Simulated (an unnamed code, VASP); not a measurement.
**Two plane-wave programs on Al3Si2I**

```
CELL_PARAMETERS angstrom
4.20383 0.00000 0.00000
-2.10191 3.64062 0.00000
0.00000 0.00000 8.40538
ATOMIC_POSITIONS crystal
Al 0.66667 0.33333 0.27826
Al 0.33333 0.66667 0.72174
Al 0.00000 0.00000 0.50000
Si 0.66667 0.33333 0.62220
Si 0.33333 0.66667 0.37780
I 0.00000 0.00000 0.00000
```

Change from the starting cell: species swapped into the Ba2H3I type (P-3m1, No. 164).

Alike in both runs: functional PBE; k mesh 3 × 3 × 2; occupations gaussian, width 0.15 eV; no spin polarisation.

The unnamed code relaxed the structure, and its values are those at the end. VASP's run is a single point on that final structure, the one shown.

|  | VASP | unnamed code |
| --- | --- | --- |
| version | VASP 6.6.1 | unnamed code |
| potentials or method | VASP PAW PBE potentials, release 64 (Al, Si, I) | scalar-relativistic, plane waves, PAW |
| plane-wave cutoff (eV) | 500 | 420 |
| valence electrons in the cell | 24 | 34 |

```csv
,VASP,unnamed code,unnamed code less VASP
gap on the k mesh at the Fermi level (eV),0.52,0.52,+0.001
least direct gap on the mesh (eV),0.99,0.99,+0.004
pressure (GPa),0.0,0.0,+0.02
```

The functional is the same, so the differences come from potentials, cutoffs and numerics. VASP's potentials hold 24 valence electrons a cell and the unnamed code's 34, so a difference there can come from the potentials and not from the codes.

The k mesh is coarse, so the values compare programs but aren't converged. Spin-orbit coupling is off throughout.

Cost of the runs:

- unnamed code: 16 s of wall time on 1 thread of an Arm Neoverse V2, started by `dft run input.yaml --threads 1 --pin off --max-ram 2560MiB --backend cpu --events-out ev --progress --plain --runs-dir out`.

Each time is that of a single run on a host shared with other jobs, which can slow it. The unnamed code's time covers its whole relaxation, of 12 steps. The unnamed code was a development build. These times show the scale of the cost.
